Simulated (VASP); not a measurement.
# Mg7Se (P6/mmm) in VASP: notebook, part 2 of 2

VASP 6.6.1. The steps go on from the part before.

### 3 Single point, PBE

This run uses another cell than the first one, of 35.10 Å³/atom.

File INCAR:

```
ALGO = Normal ; EDIFF = 1E-6
ENCUT = 600 ; GGA = PE
GGA_COMPAT = F ; ISIF = 2
ISMEAR = 0 ; LASPH = T
LCHARG = F ; LREAL = F
LWAVE = F ; NBANDS = 20
NELM = 120 ; PREC = Accurate
SIGMA = 0.2
```

File KPOINTS:

```
k-points
0
Gamma
  3 3 3
```

File POSCAR:

```
Mg7Se
1.0
    8.1622366999      0.0000000000      0.0000000000
   -4.0811183499      7.0687043338      0.0000000000
    0.0000000000      0.0000000000      4.8675356422
Mg Se
7 1
Direct
    0.7864346255      0.2135653745      0.0000000000
    0.7864346255      0.5728692509      0.0000000000
    0.4271307491      0.2135653745      0.0000000000
    0.2135653745      0.7864346255      0.0000000000
    0.2135653745      0.4271307491      0.0000000000
    0.5728692509      0.7864346255      0.0000000000
    0.0000000000      0.0000000000      0.5000000000
    0.0000000000      0.0000000000      0.0000000000
```

Potentials or basis: VASP PAW PBE potentials, release 64 (Mg, Se).

Launch:

```console
$ cat potpaw_PBE.64/Mg/POTCAR potpaw_PBE.64/Se/POTCAR > POTCAR
$ mpirun -np 1 vasp_std > vasp.out
```

OUTCAR:

```text
EDIFF = 1E-6
   ENCUT = 600
   GGA = PE
   ISIF = 2
   ISMEAR = 0
   LASPH = T
   LREAL = F
   NELM = 120
   PREC = Accurate

 ion  position               nearest neighbor table
   1  0.786  0.214  0.000-   2 2.93   3 2.93   8 3.02   6 3.02   5 3.02
   2  0.786  0.573  0.000-   1 2.93   3 2.93   4 3.02   8 3.02   6 3.02
   3  0.427  0.214  0.000-   1 2.93   2 2.93   4 3.02   8 3.02   5 3.02
   4  0.214  0.786  0.000-   5 2.93   6 2.93   8 3.02   3 3.02   2 3.02
   5  0.214  0.427  0.000-   4 2.93   6 2.93   1 3.02   8 3.02   3 3.02
   6  0.573  0.786  0.000-   4 2.93   5 2.93   1 3.02   8 3.02   2 3.02
   7  0.000  0.000  0.500-   8 2.43   8 2.43
   8  0.000  0.000  0.000-   7 2.43   7 2.43   1 3.02   4 3.02   2 3.02   5 3.02   3 3.02   6 3.02

  LATTYP: Found a hexagonal cell.
 ALAT       =     8.1622366999
 C/A-ratio  =     0.5963482586

  Lattice vectors:

 A1 = (   8.1622366999,   0.0000000000,   0.0000000000)
 A2 = (  -4.0811183499,   7.0687043338,   0.0000000000)
 A3 = (   0.0000000000,   0.0000000000,   4.8675356422)

Analysis of symmetry for initial positions (statically):
[... 176 lines left out ...]
      1     -13.5184      2.00000
      2      -4.3012      2.00000
      3      -4.3012      2.00000
      4      -3.9500      2.00000
      5      -3.7665      2.00000
      6      -1.4756      2.00000
[... 127 lines left out ...]
     19       3.9063      0.00000
     20       5.0175      0.00000

------------------------ aborting loop because EDIFF is reached ----------------------------------------

  FORCE on cell =-STRESS in cart. coord.  units (eV):
  Direction    XX          YY          ZZ          XY          YZ          ZX
  --------------------------------------------------------------------------------------
  -------------------------------------------------------------------------------------
  Total        0.8418964      0.8418964     -0.1789821      0.0000000     -0.0000000      0.0000000
  in kB        4.8029837      4.8029837     -1.0210855      0.0000000     -0.0000000      0.0000000
  external PRESSURE =       2.8616273 kB  Pullay stress =       0.0000000 kB

 VOLUME and BASIS-vectors are now :
 -----------------------------------------------------------------------------
  energy-cutoff  :      600.00
  volume of cell :      280.84
      direct lattice vectors                 reciprocal lattice vectors
     8.162236700  0.000000000  0.000000000     0.122515437  0.070734321  0.000000000
    -4.081118350  7.068704334  0.000000000     0.000000000  0.141468642  0.000000000
     0.000000000  0.000000000  4.867535642     0.000000000  0.000000000  0.205442769

 POSITION                                       TOTAL-FORCE (eV/Angst)
 -----------------------------------------------------------------------------------
      5.54748      1.50963      0.00000        -0.003574      0.002064      0.000000
      4.08112      4.04944      0.00000        -0.000000     -0.004127     -0.000000
      2.61476      1.50963      0.00000         0.003574      0.002064      0.000000
     -1.46636      5.55907      0.00000         0.003574     -0.002064     -0.000000
     -0.00000      3.01926      0.00000         0.000000      0.004127      0.000000
      1.46636      5.55907      0.00000        -0.003574     -0.002064     -0.000000
      0.00000      0.00000      2.43377        -0.000000      0.000000     -0.000000
      0.00000      0.00000      0.00000        -0.000000      0.000000     -0.000000
 -----------------------------------------------------------------------------------
    total drift:                                0.000000      0.000000      0.000000

  FREE ENERGIE OF THE ION-ELECTRON SYSTEM (eV)
  ---------------------------------------------------
  free  energy   TOTEN  =       -10.5472908871 eV

  energy  without entropy=      -10.3781241118  energy(sigma->0) =      -10.46270750
```

OSZICAR:

```text
N       E                     dE             d eps       ncg     rms          rms(c)
DAV:   1     0.389642074702E+02    0.38964E+02   -0.63312E+03   240   0.802E+02
DAV:   2    -0.524507586100E+01   -0.44209E+02   -0.41354E+02   308   0.863E+01
DAV:   3    -0.108765925004E+02   -0.56315E+01   -0.55347E+01   316   0.270E+01
DAV:   4    -0.110069552057E+02   -0.13036E+00   -0.13004E+00   284   0.484E+00
DAV:   5    -0.110085087421E+02   -0.15535E-02   -0.15533E-02   316   0.571E-01    0.532E+00
DAV:   6    -0.105960286818E+02    0.41248E+00   -0.60204E-01   268   0.258E+00    0.324E+00
DAV:   7    -0.105539879335E+02    0.42041E-01   -0.31098E-01   288   0.189E+00    0.100E+00
DAV:   8    -0.105481465728E+02    0.58414E-02   -0.47544E-02   264   0.757E-01    0.226E-01
DAV:   9    -0.105471304488E+02    0.10161E-02   -0.53302E-03   264   0.307E-01    0.112E-01
DAV:  10    -0.105472688274E+02   -0.13838E-03   -0.65648E-04   300   0.110E-01    0.696E-02
DAV:  11    -0.105473019149E+02   -0.33087E-04   -0.42179E-04   264   0.738E-02    0.194E-02
DAV:  12    -0.105472881288E+02    0.13786E-04   -0.57204E-05   268   0.277E-02    0.655E-03
DAV:  13    -0.105472907514E+02   -0.26226E-05   -0.55427E-06   284   0.866E-03    0.310E-03
DAV:  14    -0.105472908871E+02   -0.13565E-06   -0.45723E-07   152   0.240E-03
   1 F= -.10547291E+02 E0= -.10462707E+02  d E =-.169167E+00
```

stdout:

```text
POSCAR found type information on POSCAR MgSe
 POSCAR found :  2 types and       8 ions
 scaLAPACK will be used
 LDA part: xc-table for (Slater+PW92), standard interpolation
 POSCAR, INCAR and KPOINTS ok, starting setup
 FFT: planning ... GRIDC
 FFT: planning ... GRID_SOFT
 FFT: planning ... GRID
 WAVECAR not read
 entering main loop
```

It took 76 s on 1 thread of Intel Xeon 8481C, shared host; peak memory 0.45 GiB.

What came out:

| Quantity | Value |
| --- | --- |
| Free energy | -10.5473 eV |
| Pressure | 0.3 GPa |
| Largest force | 0.004 eV/Å |
| Band gap on the k mesh | zero (bands 10 and 11 overlap by 0.28 eV) |

Forces on the atoms (eV/Å):
```
Mg  -0.004  0.002  0.000
Mg   0.000 -0.004  0.000
Mg   0.004  0.002  0.000
Mg   0.004 -0.002  0.000
Mg   0.000  0.004  0.000
Mg  -0.004 -0.002  0.000
Mg   0.000  0.000  0.000
Se   0.000  0.000  0.000
```

Stress tensor (GPa, compression positive):
```
 0.48  0.00  0.00
 0.00  0.48  0.00
 0.00  0.00 -0.10
```

Caveat: the k points lie up to 0.43 Å⁻¹ apart; semilocal functionals underestimate gaps, and a narrow one can read as zero.
